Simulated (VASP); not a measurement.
# BN (Qingsongite) (F-43m) in VASP: elastic constants with PBEsol

Aim: the elastic constants of BN (Qingsongite) with PBEsol.

All numbers are computed with VASP 6.6.1; they aren't measurements. Logs are shortened: lines on timing, memory, paths and dates and some standing lists are left out, and cuts for length are marked.

## 1. The cell of the first run

It takes space group F-43m (No. 216, cubic). The conventional cell has a = 3.615 Å, b = 3.615 Å, c = 3.615 Å, α = 90.00°, β = 90.00°, γ = 90.00°. B (site symmetry -43m) has 4 N at 1.57 Å within 2.1 Å. N (site symmetry -43m) has 4 B at 1.57 Å within 2.1 Å.

## 2. Elastic constants, PBEsol

Input file INCAR:

```
SYSTEM = BN
  ALGO = Normal
  EDIFF = 1E-8
  ENCUT = 600
  GGA = PS
  IBRION = 6
  ISIF = 3
  ISMEAR = 0
  LASPH = .TRUE.
  LCHARG = .TRUE.
  LREAL = .FALSE.
  LWAVE = .FALSE.
  NELM = 100
  NFREE = 2
  NSW = 1
  POTIM = 0.015
  PREC = Accurate
  SIGMA = 0.01
```

Input file KPOINTS:

```
k-points
0
G
  11 11 11
  0 0 0
```

Input file POSCAR:

```
BN
1.0
    0.0000000000      1.8075000000      1.8075000000
    1.8075000000      0.0000000000      1.8075000000
    1.8075000000      1.8075000000      0.0000000000
B N
1 1
Direct
    0.0000000000      0.0000000000      0.0000000000
    0.2500000000      0.2500000000      0.2500000000
```

Potentials or basis: VASP PAW PBE potentials, release 64 (B, N).

Command:

```
cat potpaw_PBE.64/B/POTCAR potpaw_PBE.64/N/POTCAR > POTCAR
mpirun -np 1 vasp_std > vasp.out
```

OUTCAR:

```text
SYSTEM = BN
   EDIFF = 1E-8
   ENCUT = 600
   GGA = PS
   IBRION = 6
   ISIF = 3
   ISMEAR = 0
   LASPH = .TRUE.
   LREAL = .FALSE.
   NELM = 100
   NFREE = 2
   NSW = 1
   POTIM = 0.015
   PREC = Accurate

 ion  position               nearest neighbor table
   1  0.000  0.000  0.000-   2 1.57   2 1.57   2 1.57   2 1.57
   2  0.250  0.250  0.250-   1 1.57   1 1.57   1 1.57   1 1.57

  LATTYP: Found a face centered cubic cell.
 ALAT       =     3.6150000000

  Lattice vectors:

 A1 = (   0.0000000000,   1.8075000000,   1.8075000000)
 A2 = (   1.8075000000,   0.0000000000,   1.8075000000)
 A3 = (   1.8075000000,   1.8075000000,   0.0000000000)

Analysis of symmetry for initial positions (statically):
=====================================================================
 Subroutine PRICEL returns:
 Original cell was already a primitive cell.

 Routine SETGRP: Setting up the symmetry group for a
 face centered cubic supercell.

 Subroutine GETGRP returns: Found 24 space group operations
 (whereof 24 operations were pure point group operations)
 out of a pool of 48 trial point group operations.

The static configuration has the point symmetry T_d .

Analysis of symmetry for dynamics (positions and initial velocities):
=====================================================================
 Subroutine PRICEL returns:
 Original cell was already a primitive cell.

 Routine SETGRP: Setting up the symmetry group for a
 face centered cubic supercell.

 Subroutine GETGRP returns: Found 24 space group operations
 (whereof 24 operations were pure point group operations)
 out of a pool of 48 trial point group operations.

The dynamic configuration has the point symmetry T_d .

 Subroutine INISYM returns: Found 24 space group operations
 (whereof 24 operations are pure point group operations),
 and found     1 'primitive' translations

----------------------------------------------------------------------------------------

                                     Primitive cell

  volume of cell :      11.8104

  direct lattice vectors                    reciprocal lattice vectors
     0.000000000  1.807500000  1.807500000    -0.276625173  0.276625173  0.276625173
     1.807500000  0.000000000  1.807500000     0.276625173 -0.276625173  0.276625173
     1.807500000  1.807500000  0.000000000     0.276625173  0.276625173 -0.276625173

  length of vectors
     2.556191014  2.556191014  2.556191014     0.479128854  0.479128854  0.479128854

  position of ions in fractional coordinates (direct lattice)
     0.000000000  0.000000000  0.000000000
     0.250000000  0.250000000  0.250000000

  ion indices of the primitive-cell ions
   primitive index   ion index
                 1           1
                 2           2

----------------------------------------------------------------------------------------

 KPOINTS: k-points

Automatic generation of k-mesh.
 Grid dimensions read from file:
 generate k-points for:   11   11   11

 Generating k-lattice:
[... 107 lines left out ...]
  ext. energy  EPLUGINS =         0.00000000
  ---------------------------------------------------
  free energy    TOTEN  =       -18.35035725 eV

  energy without entropy =      -18.35035725  energy(sigma->0) =      -18.35035725

------------------------ aborting loop because EDIFF is reached ----------------------------------------

  FORCE on cell =-STRESS in cart. coord.  units (eV):
  Direction    XX          YY          ZZ          XY          YZ          ZX
  --------------------------------------------------------------------------------------
  -------------------------------------------------------------------------------------
  Total       -0.1950947     -0.1950947     -0.1950947      0.0000000      0.0000000     -0.0000000
  in kB      -26.4661696    -26.4661696    -26.4661696      0.0000000      0.0000000     -0.0000000
  external PRESSURE =     -26.4661696 kB  Pullay stress =       0.0000000 kB
[... 89 lines left out ...]
  FREE ENERGIE OF THE ION-ELECTRON SYSTEM (eV)
  ---------------------------------------------------
  free  energy   TOTEN  =       -18.3467414123 eV

  energy  without entropy=      -18.3467414123  energy(sigma->0) =      -18.34674141

[... ionic steps 4 to 14 ...]

--------------------------------------- Ionic step       15  -------------------------------------------

 number of electron       7.9999999 magnetization

------------------------ aborting loop because EDIFF is reached ----------------------------------------
[... 67 lines left out ...]
--------------------------------------- Ionic step       17  -------------------------------------------

 number of electron       7.9999999 magnetization

 Free energy of the ion-electron system (eV)
  ---------------------------------------------------
  ext. energy  EPLUGINS =         0.00000000
  ---------------------------------------------------
  free energy    TOTEN  =       -18.34762647 eV

  energy without entropy =      -18.34762647  energy(sigma->0) =      -18.34762647

 E-fermi :   7.5425     XC(G=0): -13.0162

 val. band max:        7.4945607547   @ k =   0.0000   0.0000   0.0000
 cond. band min:      11.7424855277   @ k =   0.4545   0.4545   0.0000
 fundamental gap:      4.2479247729
 Fermi energy:         7.5425352010

 k-point     1 :       0.0000    0.0000    0.0000
  band No.  band energies     occupation
      1     -12.8908      2.00000
      2       7.2252      2.00000
      3       7.3643      2.00000
      4       7.4946      2.00000
      5      16.0187      0.00000
      6      16.1200      0.00000
      7      16.2370      0.00000
      8      17.6317      0.00000
[... 243 lines left out ...]
 k-point    24 :      -0.1818    0.1818    0.0000
  band No.  band energies     occupation
      1     -10.8168      2.00000
      2       1.7846      2.00000
      3       3.5718      2.00000
      4       6.3170      2.00000
      5      17.7770      0.00000
      6      18.0608      0.00000
      7      18.3647      0.00000
      8      20.7726      0.00000

 [... further k-points ...]

------------------------ aborting loop because EDIFF is reached ----------------------------------------

  FORCE on cell =-STRESS in cart. coord.  units (eV):
  Direction    XX          YY          ZZ          XY          YZ          ZX
  --------------------------------------------------------------------------------------
  -------------------------------------------------------------------------------------
  Total       -0.1918206     -0.1893223     -0.1893223      0.0000000      0.0333747      0.0000000
  in kB      -26.0220146    -25.6830995    -25.6830995      0.0000000      4.5275413      0.0000000
  external PRESSURE =     -25.7960712 kB  Pullay stress =       0.0000000 kB
[... 17 lines left out ...]
  FREE ENERGIE OF THE ION-ELECTRON SYSTEM (eV)
  ---------------------------------------------------
  free  energy   TOTEN  =       -18.3476264670 eV

  energy  without entropy=      -18.3476264670  energy(sigma->0) =      -18.34762647

 INTERNAL STRAIN TENSORS FROM STRAINED CELLS
 ============================================

 INTERNAL STRAIN TENSOR FOR ION    1 for displacements in x,y,z  (eV/Angst):
          X           Y           Z          XY          YZ          ZX
  --------------------------------------------------------------------------------
  x    -0.00000     0.00000     0.00000    -0.00000     2.22569     0.00000
  y     0.00000    -0.00000     0.00000    -0.00000     0.00000     2.22555
  z     0.00000    -0.00000     0.00000     2.22584     0.00000     0.00000

 INTERNAL STRAIN TENSORS FROM DISPLACED ATOMS
 ============================================

 INTERNAL STRAIN TENSOR FOR ION    1 for displacements in x,y,z  (eV/Angst):
          X           Y           Z          XY          YZ          ZX
  --------------------------------------------------------------------------------
  x     0.00000     0.00000     0.00000     0.00000     2.23230     0.00000
  y     0.00000     0.00000     0.00000     0.00000     0.00000     2.23230
  z     0.00000     0.00000     0.00000     2.23230     0.00000     0.00000

 INTERNAL STRAIN TENSOR FOR ION    2 for displacements in x,y,z  (eV/Angst):
          X           Y           Z          XY          YZ          ZX
  --------------------------------------------------------------------------------
  x     0.00000     0.00000     0.00000     0.00000    -2.22481     0.00000
  y    -0.00000    -0.00000    -0.00000     0.00000     0.00000    -2.22481
  z     0.00000     0.00000     0.00000    -2.22481     0.00000     0.00000

 Eigenvectors and eigenvalues of the dynamical matrix
 ----------------------------------------------------

   1 f  =   31.180974 THz   195.915836 2PiTHz 1040.085331 cm-1   128.954088 meV
             X         Y         Z           dx          dy          dz
      0.000000  0.000000  0.000000     0.000000   -0.000000    0.751209
      0.903750  0.903750  0.903750     0.000000   -0.000000   -0.660064
[... 21 lines left out ...]
   6 f/i=    0.001008 THz     0.006336 2PiTHz    0.033635 cm-1     0.004170 meV
             X         Y         Z           dx          dy          dz
      0.000000  0.000000  0.000000    -0.002868    0.149372    0.642934
      0.903750  0.903750  0.903750    -0.003264    0.169998    0.731714

--------------------------------------------------------------------------------------------------------

 ELASTIC MODULI CONTR FROM IONIC RELAXATION (kBar)
 Direction    XX          YY          ZZ          XY          YZ          ZX
 --------------------------------------------------------------------------------
 XX          -0.0000     -0.0000     -0.0000      0.0000      0.0000     -0.0000
 YY          -0.0000     -0.0000     -0.0000      0.0000      0.0000     -0.0000
 ZZ          -0.0000     -0.0000     -0.0000      0.0000      0.0000     -0.0000
 XY           0.0000      0.0000      0.0000    -27.7622     -0.0000     -0.0000
 YZ           0.0000      0.0000      0.0000     -0.0000    -27.7622     -0.0000
 ZX          -0.0000     -0.0000     -0.0000     -0.0000     -0.0000    -27.7622
 --------------------------------------------------------------------------------

 TOTAL ELASTIC MODULI (kBar)
 Direction    XX          YY          ZZ          XY          YZ          ZX
 --------------------------------------------------------------------------------
 XX        7830.1698   1781.9419   1781.9419      0.0000     -0.0000     -0.0000
 YY        1781.9419   7830.1698   1781.9419     -0.0000     -0.0000      0.0000
 ZZ        1781.9419   1781.9419   7830.1698      0.0000      0.0000     -0.0000
 XY           0.0000     -0.0000      0.0000   4499.2149     -0.0000     -0.0000
 YZ          -0.0000     -0.0000      0.0000     -0.0000   4499.2149     -0.0000
 ZX          -0.0000      0.0000     -0.0000     -0.0000     -0.0000   4499.2149
 --------------------------------------------------------------------------------
```

Run time: 2.5 min. Hardware: 1 thread of Intel Xeon 6975P-C, shared host; peak memory 0.21 GiB.

Results:

| Property | Result |
| --- | --- |
| Elastic constants C11, C12, C44 | 780, 176, 450 GPa |
| Voigt bulk modulus | 377 GPa |
| Highest phonon frequency at Γ, LO-TO splitting left out | 1040 cm⁻¹ |

Phonon frequencies in cm⁻¹ (negative: imaginary):
```csv
q point,frequencies
"(0.000, 0.000, 0.000)",0 0 0 1040 1040 1040
```

Elastic tensor in Voigt notation (GPa, in the Cartesian axes of the cell as first typed):
```
780 176 176   0   0   0
176 780 176   0   0   0
176 176 780   0   0   0
  0   0   0 450   0   0
  0   0   0   0 450   0
  0   0   0   0   0 450
```

Clamped-ion elastic tensor (GPa):
```
780 176 176   0   0   0
176 780 176   0   0   0
176 176 780   0   0   0
  0   0   0 453   0   0
  0   0   0   0 453   0
  0   0   0   0   0 453
```

On the elastic constants: the cell is under a tension of 2.6 GPa (a pressure of −2.6 GPa), the mean of the first three numbers on OUTCAR's first "in kB" line. By the convention of its IBRION = 6 tables, VASP leaves the pressure out of the nine constants of the upper-left block (C11, C12, …, C33). The slopes of stress against strain, which give the moduli and decide stability, include it. So 2.6 GPa was taken from those nine, and the others, such as C44, are unchanged. That makes C11 780 GPa in place of 783, and the Voigt bulk modulus 377 GPa in place of 380. The table in the OUTCAR excerpt is as VASP printed it.

Caveat: the cell is under stress, which shifts elastic constants; the PAW data sets were made with another functional, which shifts forces and pressure a little.
